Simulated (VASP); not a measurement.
A run of VASP 6.6.1 is set up as follows.

Contents of INCAR:

```
ALGO = Normal
EDIFF = 1E-8
ENCUT = 600
GGA = PS
IBRION = 6
ISIF = 3
ISMEAR = -1
KPAR = 4
LASPH = T
LCHARG = F
LREAL = F
LWAVE = F
NBANDS = 21
NELM = 100
NFREE = 2
NSW = 1
POTIM = 0.015
PREC = Accurate
SIGMA = 0.08
```

KPOINTS

```
k-points
0
Gamma
  14 14 14
```

The input POSCAR:

```
Sn
1.0
    0.0000000000      3.0980316733      3.0980316733
    3.0980316733      0.0000000000      3.0980316733
    3.0980316733      3.0980316733      0.0000000000
Sn
2
Direct
    0.5000000000      0.5000000000      0.5000000000
    0.7500000000      0.7500000000      0.7500000000
```

Potentials or basis: VASP PAW PBE potentials, release 64 (Sn_d).

The run is started by

```bash
$ cat potpaw_PBE.64/Sn_d/POTCAR > POTCAR
$ mpirun -np 4 vasp_std > vasp.out
```

(1) Estimate the elastic constants C11, C12, C44.

(2) Predict the Voigt bulk modulus.

(3) What does it give for the highest phonon frequency at Γ?

## Answers

(1) 105, 76, 29 GPa.

(2) 86 GPa.

(3) 225 cm⁻¹.

Note on the elastic constants: the cell is under a pressure of 9.9 GPa, the mean of the first three numbers on OUTCAR's first "in kB" line. By convention, VASP's IBRION = 6 tables give the curvature of the energy in logarithmic strain, while the moduli and stability follow from the slopes of stress against strain. In a stressed cell the two differ by the pressure in the nine constants of the upper-left block (C11, C12, …, C33). So 9.9 GPa was added to those nine, and the others, such as C44, are unchanged. That makes C11 105 GPa in place of 95, and the Voigt bulk modulus 86 GPa in place of 76.

Caveat: the cell is under stress, which shifts elastic constants; the PAW data sets were made with another functional, which shifts forces and pressure a little.

Time and hardware: the PBEsol elastic-constant run behind this (2 atoms in its input) took 54 min (wall time) on 4 MPI ranks of virtual AMD Turin. The host was shared with other jobs, which can slow a run.
